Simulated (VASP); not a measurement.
# As2Se (P-3m1) in VASP: further runs, part 2 of 2

VASP 6.6.1.

## Step 3: Relaxation of cell and atoms, PBE

This run uses another cell than the first one, of 20.51 Å³/atom.

INCAR

```
PREC     = Accurate       # precision mode
ENCUT    = 500            # plane-wave cutoff, eV
EDIFF    = 1E-7           # SCF threshold, eV
ISMEAR   = 0              # smearing method
SIGMA    = 0.2            # smearing width, eV
LREAL    = False          # projectors in reciprocal space
LASPH    = True           # aspherical terms in the spheres
NELM     = 120            # most SCF steps
ALGO     = Normal         # electronic algorithm
ISIF     = 3              # what is computed and relaxed
LWAVE    = False          # write WAVECAR
LCHARG   = False          # write CHGCAR
GGA      = PE             # functional
IBRION   = 2              # ionic algorithm
NSW      = 36             # ionic steps
EDIFFG   = -0.08          # ionic threshold
GGA_COMPAT= False        
NELMIN   = 4
```

KPOINTS

```
regular mesh
0
Gamma
  6 6 4
```

POSCAR

```
As2Se
1.0
    3.6036422500      0.0000000000      0.0000000000
   -1.8018211300      3.1208457400      0.0000000000
    0.0000000000      0.0000000000      5.4701799800
As Se
2 1
Direct
    0.3333333300      0.6666666700      0.2497684400
    0.6666666700      0.3333333300      0.7502315600
    0.0000000000      0.0000000000      0.5000000000
```

Potentials or basis: VASP PAW PBE potentials, release 64 (As, Se).

Command:

```
cat potpaw_PBE.64/As/POTCAR potpaw_PBE.64/Se/POTCAR > POTCAR
mpirun -np 1 vasp_std > vasp.out
```

OUTCAR:

```text
PREC = Accurate
   ENCUT = 500
   EDIFF = 1E-7
   ISMEAR = 0
   LREAL = False
   LASPH = True
   NELM = 120
   ISIF = 3
   GGA = PE
   IBRION = 2
   NSW = 36
   EDIFFG = -0.08
   NELMIN = 4

 ion  position               nearest neighbor table
   1  0.333  0.667  0.250-   3 2.49   3 2.49   3 2.49
   2  0.667  0.333  0.750-   3 2.49   3 2.49   3 2.49
   3  0.000  0.000  0.500-   1 2.49   2 2.49   2 2.49   1 2.49   2 2.49   1 2.49

  LATTYP: Found a hexagonal cell.
 ALAT       =     3.6036422500
 C/A-ratio  =     1.5179586653

  Lattice vectors:

 A1 = (   3.6036422500,   0.0000000000,   0.0000000000)
 A2 = (  -1.8018211300,   3.1208457400,   0.0000000000)
 A3 = (   0.0000000000,   0.0000000000,   5.4701799800)

Analysis of symmetry for initial positions (statically):
=====================================================================
 Subroutine PRICEL returns:
 Original cell was already a primitive cell.

 Routine SETGRP: Setting up the symmetry group for a
 hexagonal supercell.

 Subroutine GETGRP returns: Found 12 space group operations
 (whereof 12 operations were pure point group operations)
 out of a pool of 24 trial point group operations.

The static configuration has the point symmetry D_3d.

Analysis of symmetry for dynamics (positions and initial velocities):
=====================================================================
 Subroutine PRICEL returns:
 Original cell was already a primitive cell.

 Routine SETGRP: Setting up the symmetry group for a
 hexagonal supercell.

 Subroutine GETGRP returns: Found 12 space group operations
 (whereof 12 operations were pure point group operations)
 out of a pool of 24 trial point group operations.

The dynamic configuration has the point symmetry D_3d.

 Subroutine INISYM returns: Found 12 space group operations
 (whereof 12 operations are pure point group operations),
 and found     1 'primitive' translations

----------------------------------------------------------------------------------------

                                     Primitive cell

  volume of cell :      61.5199

  direct lattice vectors                    reciprocal lattice vectors
     3.603642250  0.000000000  0.000000000     0.277497024  0.160212982  0.000000000
    -1.801821130  3.120845740  0.000000000     0.000000000  0.320425962  0.000000000
     0.000000000  0.000000000  5.470179980     0.000000000  0.000000000  0.182809341

  length of vectors
     3.603642250  3.603642257  5.470179980     0.320425963  0.320425962  0.182809341

  position of ions in fractional coordinates (direct lattice)
     0.333333330  0.666666670  0.249768440
     0.666666670  0.333333330  0.750231560
     0.000000000  0.000000000  0.500000000

  ion indices of the primitive-cell ions
   primitive index   ion index
                 1           1
                 2           2
                 3           3

----------------------------------------------------------------------------------------

 KPOINTS: regular mesh

Automatic generation of k-mesh.
 Grid dimensions read from file:
 generate k-points for:    6    6    4

 Generating k-lattice:

  Cartesian coordinates                     Fractional coordinates (reciprocal lattice)
     0.046249504  0.026702164  0.000000000     0.166666667  0.000000000  0.000000000
     0.000000000  0.053404327  0.000000000     0.000000000  0.166666667  0.000000000
     0.000000000  0.000000000  0.045702335     0.000000000  0.000000000  0.250000000

  Length of vectors
     0.053404327  0.053404327  0.045702335

  Shift w.r.t. Gamma in fractional coordinates (k-lattice)
     0.000000000  0.000000000  0.000000000

 Subroutine IBZKPT returns following result:
 ===========================================

 Found     24 irreducible k-points:

 Following reciprocal coordinates:
            Coordinates               Weight
  0.000000  0.000000  0.000000      1.000000
  0.166667  0.000000  0.000000      6.000000
  0.333333  0.000000  0.000000      6.000000
  0.500000  0.000000  0.000000      3.000000
  0.166667  0.166667  0.000000      6.000000
  0.333333  0.166667  0.000000     12.000000
[... 16 lines left out ...]
  0.333333  0.166667  0.500000     12.000000
  0.333333  0.333333  0.500000      2.000000
   k-points           NKPTS =     24   k-points in BZ     NKDIM =     24   number of bands    NBANDS=     12
   number of dos      NEDOS =    301   number of ions     NIONS =      3
   total plane-waves  NPLWV =  31360
   dimension x,y,z NGX =    28 NGY =   28 NGZ =   40
   dimension x,y,z NGXF=    56 NGYF=   56 NGZF=   80
   ions per type =               2   1
   NGX,Y,Z   is equivalent  to a cutoff of  12.92, 12.92, 12.16 a.u.
   NGXF,Y,Z  is equivalent  to a cutoff of  25.83, 25.83, 24.31 a.u.
 SYSTEM =  unknown system
   PREC   = accura    normal or accurate (medium, high low for compatibility)
   ISTART =      0    job   : 0-new  1-cont  2-samecut
   ICHARG =      2    charge: 1-file 2-atom 10-const
   ISPIN  =      1    spin polarized calculation?
   LNONCOLLINEAR =      F non collinear calculations
   LSORBIT =      F    spin-orbit coupling
   LASPH  =      T    aspherical Exc in radial PAW
   ENCUT  =  500.0 eV  36.75 Ry    6.06 a.u.   6.57  6.57  9.97*2*pi/ulx,y,z
   NELM   =    120;   NELMIN=  4; NELMDL= -5     # of ELM steps
   EDIFF  = 0.1E-06   stopping-criterion for ELM
   LREAL  =      F    real-space projection
   EDIFFG = -.8E-01   stopping-criterion for IOM
   NSW    =     36    number of steps for IOM
   IBRION =      2    ionic relax: 0-MD 1-quasi-New 2-CG
   NFREE  =      1    steps in history (QN), initial steepest desc. (CG)
   ISIF   =      3    stress and relaxation
   ISYM   =      2    0-nonsym 1-usesym 2-fastsym
   POTIM  = 0.5000    time-step for ionic-motion
   TEBEG  =    0.0;   TEEND  =   0.0 temperature during run
   PSTRESS=    0.0 pullay stress
   NELECT =      16.0000    total number of electrons
   NUPDOWN=      -1.0000    fix difference up-down
   EMIN   =  10.00;   EMAX   =-10.00  energy-range for DOS
   EFERMI =   0.00;   METHOD = LEGACY
   ISMEAR =     0;   SIGMA  =   0.20  broadening in eV -4-tet -1-fermi 0-gaus
   EFERMI_NEDOS =   21; number of points for ismear=-14 and -15
   IALGO  =     38    algorithm
   IMIX   =      4    mixing-type and parameters
     AMIX     =   0.40;   BMIX     =  1.00
     AMIX_MAG =   1.60;   BMIX_MAG =  1.00
  volume/ion in A,a.u.               =      20.51       138.39
  Fermi-wavevector in a.u.,A,eV,Ry     =   1.044984  1.974733 14.857446  1.091992
  Thomas-Fermi vector in A             =   2.179760
   LORBIT       =      0    0 simple, 1 ext, 2 COOP (PROOUT), +10 PAW based schemes
   GGA     = PE    functional components
   LHFCALC =     F    Hartree Fock is set to
   AEXX    =    0.0000 exact exchange contribution
   IVDW    =     0    specifies the selected vdW correction
   LEPSILON=     F    determine dielectric tensor
   LRPA    =     F    only Hartree local field effects (RPA)
 conjugate gradient relaxation of ions
 non-spin polarized calculation
 Gauss-broadening in eV      SIGMA  =   0.20
  energy-cutoff  :      500.00
  volume of cell :       61.52
 maximum number of plane-waves:      1592
 NGX is ok and might be reduce to    28

--------------------------------------- Ionic step        1  -------------------------------------------

 number of electron      16.0000000 magnetization

 Free energy of the ion-electron system (eV)
  ---------------------------------------------------
  ext. energy  EPLUGINS =         0.00000000
  ---------------------------------------------------
  free energy    TOTEN  =       -10.33772192 eV

  energy without entropy =      -10.29711742  energy(sigma->0) =      -10.31741967

------------------------ aborting loop because EDIFF is reached ----------------------------------------

  FORCE on cell =-STRESS in cart. coord.  units (eV):
  Direction    XX          YY          ZZ          XY          YZ          ZX
  --------------------------------------------------------------------------------------
  -------------------------------------------------------------------------------------
  Total        6.2122758      6.2122758      6.8972428     -0.0000000      0.0000000     -0.0000000
  in kB      161.7877830    161.7877836    179.6265412     -0.0000003      0.0000000     -0.0000000
  external PRESSURE =     167.7340360 kB  Pullay stress =       0.0000000 kB
[... 817 lines left out ...]
 k-point    24 :       0.3333    0.3333    0.5000
  band No.  band energies     occupation
      1      -8.1655      2.00000
      2      -5.7415      2.00000
      3      -5.7415      2.00000
      4      -0.9395      2.00000
      5      -0.7244      2.00000
      6      -0.7244      2.00000
      7       5.7387      0.00000
      8       6.4220      0.00000
      9       6.4220      0.00000
     10       7.6830      0.00000
     11       7.7589      0.00000
     12       7.7589      0.00000

[... ionic steps 4 to 17 ...]

--------------------------------------- Ionic step       18  -------------------------------------------

 number of electron      15.9999999 magnetization

------------------------ aborting loop because EDIFF is reached ----------------------------------------
[... 69 lines left out ...]
--------------------------------------- Ionic step       20  -------------------------------------------

 number of electron      16.0000001 magnetization

 Free energy of the ion-electron system (eV)
  ---------------------------------------------------
  ext. energy  EPLUGINS =         0.00000000
  ---------------------------------------------------
  free energy    TOTEN  =       -12.59674303 eV

  energy without entropy =      -12.57130850  energy(sigma->0) =      -12.58402577

 E-fermi :   5.1383     XC(G=0): -10.1391

 val. band max:        5.0652810681   @ k =   0.0000   0.1667   0.2500
 cond. band min:       5.1735712427   @ k =   0.3333   0.1667   0.5000
 fundamental gap:      0.1082901746
 Fermi energy:         5.1382594957
[... 388 lines left out ...]
  FREE ENERGIE OF THE ION-ELECTRON SYSTEM (eV)
  ---------------------------------------------------
  free  energy   TOTEN  =       -12.5967430321 eV

  energy  without entropy=      -12.5713085040  energy(sigma->0) =      -12.58402577

 reached required accuracy - stopping structural energy minimisation
```

It took 4.9 min on 1 thread of Intel Xeon 8481C, shared host; peak memory 0.19 GiB.

Results:

```yaml
Free_energy: -12.5967 eV
Relaxed_volume: 21.23 Å³/atom
Relaxed_cell: a = 3.913 Å, b = 3.913 Å, c = 4.803 Å, α = 90.00°, β = 90.00°, γ = 120.00°
Space_group_after_relaxing_to_0.1_Å: P-3m1 (No. 164)
Pressure_after_relaxing: 0.1 GPa
Largest_force_after_relaxing: 0.052 eV/Å
Band_gap_on_the_k_mesh: zero (bands 8 and 9 overlap by 4.28 eV)
```

Forces in eV/Å, atoms in the order of the input:
```
As   0.000  0.000 -0.052
As   0.000  0.000  0.052
Se   0.000  0.000  0.000
```

Stress tensor (GPa, compression positive):
```
 0.28  0.00  0.00
 0.00  0.28  0.00
 0.00  0.00 -0.27
```

Final structure:
```yaml
crystal:
  lattice:
    - [3.91331, 0.00000, 0.00000]
    - [-1.95666, 3.38903, 0.00000]
    - [0.00000, 0.00000, 4.80320]
  atoms:
    - { symbol: As, position: [0.33333, 0.66667, 0.14961] }
    - { symbol: As, position: [0.66667, 0.33333, 0.85039] }
    - { symbol: Se, position: [0.00000, 0.00000, 0.50000] }
```

Levels at points of the mesh, in eV from the Fermi level:
```
           k point  band 4  band 5  band 6  band 7  band 8  band 9  band 10  band 11  band 12
(0.00, 0.00, 0.00)   -2.23   -2.23   -1.56   -1.56   -1.43   -0.65     3.01     3.29     3.29
(0.50, 0.00, 0.00)   -4.37   -4.35   -3.89   -3.67    0.37    1.43     1.89     2.19     3.14
(0.00, 0.00, 0.50)   -2.43   -2.34   -2.34   -0.36   -0.36    0.75     0.99     0.99     1.04
(0.50, 0.00, 0.50)   -6.64   -3.03   -2.84   -2.76   -2.16    1.77     3.40     4.73     5.24
```

Caveat: the relaxation stopped at a loose force limit of 0.08 eV/Å, so its end isn't a converged minimum.

The gap in the log of VASP goes by the Fermi energy; the results here count the filled bands.